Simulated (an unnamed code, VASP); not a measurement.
Given: the input of a run of VASP 6.6.1 on Ni.

The input POSCAR:

```
Ni
1.0
   -1.4108540358      1.4108540358      1.4108540358
    1.4108540358     -1.4108540358      1.4108540358
    1.4108540358      1.4108540358     -1.4108540358
Ni
1
Direct
    0.0000000000      0.0000000000      0.0000000000
```

File INCAR.step1:

```
ALGO = Normal
EDIFF = 1E-5
ENCUT = 520
GGA = PE
ISIF = 2
ISMEAR = -1
ISPIN = 2
KPAR = 2
LASPH = True
LCHARG = False
LMAXMIX = 4
LORBIT = 11
LREAL = False
LWAVE = True
MAGMOM = 1
NBANDS = 15
NELM = 150
PREC = Accurate
SIGMA = 0.05
```

The input INCAR.step2:

```
ALGO = Normal
EDIFF = 1E-6
ENCUT = 520
GGA = PE
HFSCREEN = 0.2079
ISIF = 2
ISMEAR = -1
ISPIN = 2
ISTART = 1
KPAR = 2
LASPH = True
LCHARG = False
LHFCALC = True
LMAXMIX = 4
LORBIT = 11
LREAL = False
LWAVE = False
MAGMOM = 1
NBANDS = 15
NELM = 150
PREC = Accurate
PRECFOCK = Normal
SIGMA = 0.05
```

The input KPOINTS:

```
k-points
0
Gamma
  8 8 8
```

Potentials or basis: VASP PAW PBE potentials, release 64 (Ni).

Run with:

```console
$ cat potpaw_PBE.64/Ni/POTCAR > POTCAR
$ cp INCAR.step1 INCAR
$ mpirun -np 2 vasp_std > vasp.out
$ cp INCAR.step2 INCAR
$ mpirun -np 2 vasp_std > vasp.out
```

Q: Translate it to the unnamed code. Potentials there: unnamed-code PAW.

A: As run (the cutoff follows the program's own potentials):

The input input:

```
crystal:
  lattice:
    - [-1.4108540358, 1.4108540358, 1.4108540358]
    - [1.4108540358, -1.4108540358, 1.4108540358]
    - [1.4108540358, 1.4108540358, -1.4108540358]
  atoms:
    - { symbol: Ni, position: [0.0, 0.0, 0.0], spin: 1.0 }
hamiltonian:
  xc: hse06
  pseudopotentials: { kind: paw }
magnetization:
  spin_polarized: true
kpoints:
  mp_grid: { grid: [8, 8, 8] }
scf:
  occupations: { method: fermi_dirac, width: 0.05 }
output:
  forces: true
  stress: true
  eigenvalues: true
```

Both were run:

|  | VASP | unnamed code | unnamed code less VASP |
| --- | --- | --- | --- |
| gap on the k mesh at the Fermi level (eV) | none | none | - |
| pressure (GPa) | -4.2 | -4.8 | -0.60 |
| net moment per atom (μB) | 0.78 | 0.78 | +0.001 |
| size of the moment on the site where the two differ most (μB) | 0.82 | 0.90 | +0.080 |

Site moments also hang on the region over which each program counts them. A gap of «none» marks a metal or a gap that the smearing closes. VASP's potentials hold 10 valence electrons a cell and the unnamed code's 18, so a difference there can come from the potentials and not from the codes.

The k mesh is coarse, so the values compare programs but aren't converged. Noted on the unnamed code's run: the magnetic or orbital state may not be the lowest.

Cost of the runs:

- unnamed code: 42 s of wall time on 1 NVIDIA H100 GPU, with 2 threads of an AMD EPYC 7R13 (Zen 3).

Each run was timed once on a shared host, so it is rough. A time includes anything else that the run computed. The unnamed code was a development build. These times show the scale of the cost.
